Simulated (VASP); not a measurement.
# Ga2PdS2 (P-3m1) in VASP: notebook

Ga2PdS2 is run at these levels: PBE; tasks: single point, relaxation of cell and atoms.

Program: VASP 6.6.1. These are calculated values, not measurements. Logs are shortened: lines on timing, memory, paths and dates and some standing lists are left out, and cuts for length are marked.

### 1 The cell of the first run

Symmetry: P-3m1, No. 164, trigonal system. Conventional cell: a = 3.911 Å, b = 3.911 Å, c = 7.447 Å, α = 90.00°, β = 90.00°, γ = 120.00°. Ga (site symmetry 3m) has 3 S at 2.52 Å and 3 Pd at 2.60 Å and 3 Ga at 3.41 Å within 3.5 Å. Within 3.2 Å of Pd (site symmetry -3m) lie 2 S at 2.39 Å and 6 Ga at 2.60 Å. S (site symmetry 3m) has 1 Pd at 2.39 Å and 3 Ga at 2.52 Å and 1 S at 2.66 Å within 3.2 Å.

The cell was generated, and may not be a known phase.

### 2 Single point, PBE

INCAR reads:

```
SYSTEM = Ga2PdS2
PREC     = Accurate       ! precision mode
ENCUT    = 500            ! plane-wave cutoff, eV
EDIFF    = 1E-6           ! SCF threshold, eV
ISMEAR   = 0              ! smearing method
SIGMA    = 0.1            ! smearing width, eV
LREAL    = .False.        ! projectors in reciprocal space
LASPH    = .True.         ! aspherical terms in the spheres
NELM     = 120            ! most SCF steps
ALGO     = Normal         ! electronic algorithm
ISIF     = 2              ! what is computed and relaxed
LWAVE    = .False.        ! write WAVECAR
LCHARG   = .False.        ! write CHGCAR
GGA      = PE             ! functional
NBANDS   = 32             ! bands
GGA_COMPAT= .False.
```

KPOINTS reads:

```
regular mesh
0
Gamma
  6 6 4
  0 0 0
```

POSCAR reads:

```
Ga2PdS2
1.0
    3.9108598473      0.0000000000      0.0000000000
   -1.9554299236      3.3869039784      0.0000000000
    0.0000000000      0.0000000000      7.4471983241
Ga Pd S
2 1 2
Direct
    0.3333333333      0.6666666667      0.8281863554
    0.6666666667      0.3333333333      0.1718136446
    0.0000000000      0.0000000000      0.0000000000
    0.0000000000      0.0000000000      0.6787305673
    0.0000000000      0.0000000000      0.3212694327
```

Potentials or basis: VASP PAW PBE potentials, release 64 (Ga_d, Pd, S).

Started as:

```console
cat potpaw_PBE.64/Ga_d/POTCAR potpaw_PBE.64/Pd/POTCAR potpaw_PBE.64/S/POTCAR > POTCAR
mpirun -np 1 vasp_std > vasp.out
```

OUTCAR:

```text
SYSTEM = Ga2PdS2
   PREC = Accurate
   ENCUT = 500
   EDIFF = 1E-6
   ISMEAR = 0
   LREAL = .False.
   LASPH = .True.
   NELM = 120
   ISIF = 2
   GGA = PE

 ion  position               nearest neighbor table
   1  0.333  0.667  0.828-   4 2.52   4 2.52   4 2.52   3 2.60   3 2.60   3 2.60
   2  0.667  0.333  0.172-   5 2.52   5 2.52   5 2.52   3 2.60   3 2.60   3 2.60
   3  0.000  0.000  0.000-   4 2.39   5 2.39   1 2.60   2 2.60   1 2.60   2 2.60   2 2.60   1 2.60

   4  0.000  0.000  0.679-   3 2.39   1 2.52   1 2.52   1 2.52   5 2.66
   5  0.000  0.000  0.321-   3 2.39   2 2.52   2 2.52   2 2.52   4 2.66

  LATTYP: Found a hexagonal cell.
 ALAT       =     3.9108598473
 C/A-ratio  =     1.9042355428

  Lattice vectors:

 A1 = (   3.9108598473,   0.0000000000,   0.0000000000)
 A2 = (  -1.9554299236,   3.3869039784,   0.0000000000)
 A3 = (   0.0000000000,   0.0000000000,   7.4471983241)

Analysis of symmetry for initial positions (statically):
=====================================================================
 Subroutine PRICEL returns:
 Original cell was already a primitive cell.

 Routine SETGRP: Setting up the symmetry group for a
 hexagonal supercell.

 Subroutine GETGRP returns: Found 12 space group operations
 (whereof 12 operations were pure point group operations)
 out of a pool of 24 trial point group operations.

The static configuration has the point symmetry D_3d.

Analysis of symmetry for dynamics (positions and initial velocities):
=====================================================================
 Subroutine PRICEL returns:
 Original cell was already a primitive cell.

 Routine SETGRP: Setting up the symmetry group for a
 hexagonal supercell.

 Subroutine GETGRP returns: Found 12 space group operations
 (whereof 12 operations were pure point group operations)
 out of a pool of 24 trial point group operations.

The dynamic configuration has the point symmetry D_3d.

 Subroutine INISYM returns: Found 12 space group operations
 (whereof 12 operations are pure point group operations),
 and found     1 'primitive' translations

----------------------------------------------------------------------------------------

                                     Primitive cell

  volume of cell :      98.6434

  direct lattice vectors                    reciprocal lattice vectors
     3.910859847  0.000000000  0.000000000     0.255698245  0.147627451  0.000000000
    -1.955429924  3.386903978  0.000000000     0.000000000  0.295254901  0.000000000
     0.000000000  0.000000000  7.447198324     0.000000000  0.000000000  0.134278685

  length of vectors
[... 91 lines left out ...]
   IBRION =     -1    ionic relax: 0-MD 1-quasi-New 2-CG
   NFREE  =      0    steps in history (QN), initial steepest desc. (CG)
   ISIF   =      2    stress and relaxation
   ISYM   =      2    0-nonsym 1-usesym 2-fastsym
   POTIM  = 0.5000    time-step for ionic-motion
   TEBEG  =    0.0;   TEEND  =   0.0 temperature during run
   PSTRESS=    0.0 pullay stress
   NELECT =      48.0000    total number of electrons
   NUPDOWN=      -1.0000    fix difference up-down
   EMIN   =  10.00;   EMAX   =-10.00  energy-range for DOS
   EFERMI =   0.00;   METHOD = LEGACY
   ISMEAR =     0;   SIGMA  =   0.10  broadening in eV -4-tet -1-fermi 0-gaus
   EFERMI_NEDOS =   21; number of points for ismear=-14 and -15
   IALGO  =     38    algorithm
   IMIX   =      4    mixing-type and parameters
     AMIX     =   0.40;   BMIX     =  1.00
     AMIX_MAG =   1.60;   BMIX_MAG =  1.00
  volume/ion in A,a.u.               =      19.73       133.14
  Fermi-wavevector in a.u.,A,eV,Ry     =   1.287654  2.433313 22.559183  1.658053
  Thomas-Fermi vector in A             =   2.419655
   LORBIT       =      0    0 simple, 1 ext, 2 COOP (PROOUT), +10 PAW based schemes
   GGA     = PE    functional components
   LHFCALC =     F    Hartree Fock is set to
   AEXX    =    0.0000 exact exchange contribution
   IVDW    =     0    specifies the selected vdW correction
   LEPSILON=     F    determine dielectric tensor
   LRPA    =     F    only Hartree local field effects (RPA)
 non-spin polarized calculation
 Gauss-broadening in eV      SIGMA  =   0.10
  energy-cutoff  :      500.00
  volume of cell :       98.64
 maximum number of plane-waves:      2535
 NGX is ok and might be reduce to    30
   NGX = 15   NGY = 15   NGZ = 27

 number of electron      48.0000029 magnetization

 Free energy of the ion-electron system (eV)
  ---------------------------------------------------
  ext. energy  EPLUGINS =         0.00000000
  ---------------------------------------------------
  free energy    TOTEN  =       -20.92463235 eV

  energy without entropy =      -20.92010320  energy(sigma->0) =      -20.92236777

 E-fermi :   5.8338     XC(G=0): -10.1601

 val. band max:        5.8241597605   @ k =   0.0000   0.0000   0.0000
 cond. band min:       6.1454753967   @ k =   0.3333   0.1667   0.0000
 fundamental gap:      0.3213156362
 Fermi energy:         5.8337767061

 k-point     1 :       0.0000    0.0000    0.0000
  band No.  band energies     occupation
      1      -9.6698      2.00000
      2      -9.6558      2.00000
      3      -9.6558      2.00000
      4      -9.6428      2.00000
      5      -9.6323      2.00000
      6      -9.6323      2.00000
[... 829 lines left out ...]
     31      11.4065      0.00000
     32      12.8600      0.00000

------------------------ aborting loop because EDIFF is reached ----------------------------------------

  FORCE on cell =-STRESS in cart. coord.  units (eV):
  Direction    XX          YY          ZZ          XY          YZ          ZX
  --------------------------------------------------------------------------------------
  -------------------------------------------------------------------------------------
  Total       -0.3119891     -0.3119891      8.1766660     -0.0000000      0.0000000      0.0000000
  in kB       -5.0673614     -5.0673614    132.8063327     -0.0000000      0.0000000      0.0000000
  external PRESSURE =      40.8905366 kB  Pullay stress =       0.0000000 kB

 VOLUME and BASIS-vectors are now :
 -----------------------------------------------------------------------------
  energy-cutoff  :      500.00
  volume of cell :       98.64
      direct lattice vectors                 reciprocal lattice vectors
     3.910859847  0.000000000  0.000000000     0.255698245  0.147627451  0.000000000
    -1.955429924  3.386903978  0.000000000     0.000000000  0.295254901  0.000000000
     0.000000000  0.000000000  7.447198324     0.000000000  0.000000000  0.134278685

 POSITION                                       TOTAL-FORCE (eV/Angst)
 -----------------------------------------------------------------------------------
     -0.00000      2.25794      6.16767         0.000000     -0.000000     -0.211918
      1.95543      1.12897      1.27953         0.000000      0.000000      0.211918
      0.00000      0.00000      0.00000        -0.000000     -0.000000      0.000000
      0.00000      0.00000      5.05464        -0.000000      0.000000     -0.072595
      0.00000      0.00000      2.39256        -0.000000     -0.000000      0.072595
 -----------------------------------------------------------------------------------
    total drift:                                0.000000      0.000000      0.000000

  FREE ENERGIE OF THE ION-ELECTRON SYSTEM (eV)
  ---------------------------------------------------
  free  energy   TOTEN  =       -20.9246323538 eV

  energy  without entropy=      -20.9201031950  energy(sigma->0) =      -20.92236777
```

OSZICAR:

```text
N       E                     dE             d eps       ncg     rms          rms(c)
DAV:   1     0.417288407553E+03    0.41729E+03   -0.21314E+04  1656   0.209E+03
DAV:   2     0.352713064583E+02   -0.38202E+03   -0.36130E+03  1616   0.559E+02
DAV:   3    -0.187493012821E+02   -0.54021E+02   -0.51713E+02  1896   0.146E+02
DAV:   4    -0.213720596105E+02   -0.26228E+01   -0.26091E+01  1840   0.357E+01
DAV:   5    -0.214630878779E+02   -0.91028E-01   -0.91005E-01  2112   0.589E+00    0.150E+01
DAV:   6    -0.210193888653E+02    0.44370E+00   -0.87948E-01  2000   0.157E+01    0.937E+00
DAV:   7    -0.209869371846E+02    0.32452E-01   -0.86895E-01  1840   0.901E+00    0.290E+00
DAV:   8    -0.209249618631E+02    0.61975E-01   -0.24507E-01  1736   0.498E+00    0.728E-01
DAV:   9    -0.209246603773E+02    0.30149E-03   -0.20641E-02  2032   0.993E-01    0.312E-01
DAV:  10    -0.209246809799E+02   -0.20603E-04   -0.78248E-03  1896   0.527E-01    0.164E-01
DAV:  11    -0.209245423950E+02    0.13858E-03   -0.18129E-03  1808   0.382E-01    0.102E-01
DAV:  12    -0.209245701784E+02   -0.27783E-04   -0.18813E-04  1880   0.819E-02    0.785E-02
DAV:  13    -0.209246311296E+02   -0.60951E-04   -0.16159E-04  1880   0.774E-02    0.248E-02
DAV:  14    -0.209246342909E+02   -0.31614E-05   -0.30676E-05  1944   0.390E-02    0.321E-02
DAV:  15    -0.209246331240E+02    0.11669E-05   -0.30553E-06  1568   0.153E-02    0.161E-02
DAV:  16    -0.209246323538E+02    0.77019E-06   -0.17284E-06  1440   0.700E-03
   1 F= -.20924632E+02 E0= -.20922368E+02  d E =-.452916E-02
```

stdout:

```text
POSCAR found type information on POSCAR GaPdS
 POSCAR found :  3 types and       5 ions
 scaLAPACK will be used
 LDA part: xc-table for (Slater+PW92), standard interpolation
 POSCAR, INCAR and KPOINTS ok, starting setup
 FFT: planning ... GRIDC
 FFT: planning ... GRID_SOFT
 FFT: planning ... GRID
 WAVECAR not read
 entering main loop
```

It took 1.7 min on 1 thread of Intel Xeon 8481C, shared host; peak memory 0.24 GiB.

Results:

| Quantity | Value |
| --- | --- |
| Free energy | -20.9246 eV |
| Pressure | 4.1 GPa |
| Largest force | 0.212 eV/Å |
| Band gap on the k mesh | zero (bands 24 and 25 overlap by 1.56 eV) |

Forces in eV/Å, atoms in the order of the input:
```
Ga   0.000  0.000 -0.212
Ga   0.000  0.000  0.212
Pd   0.000  0.000  0.000
S    0.000  0.000 -0.073
S    0.000  0.000  0.073
```

Stress tensor (GPa, compression positive):
```
-0.51  0.00  0.00
 0.00 -0.51  0.00
 0.00  0.00 13.28
```

Caveat: the stress differs along the axes, from -1 to 13 GPa.

(Part 1 of 2 ends here.)

The gap in the log of VASP goes by the Fermi energy; the results here count the filled bands.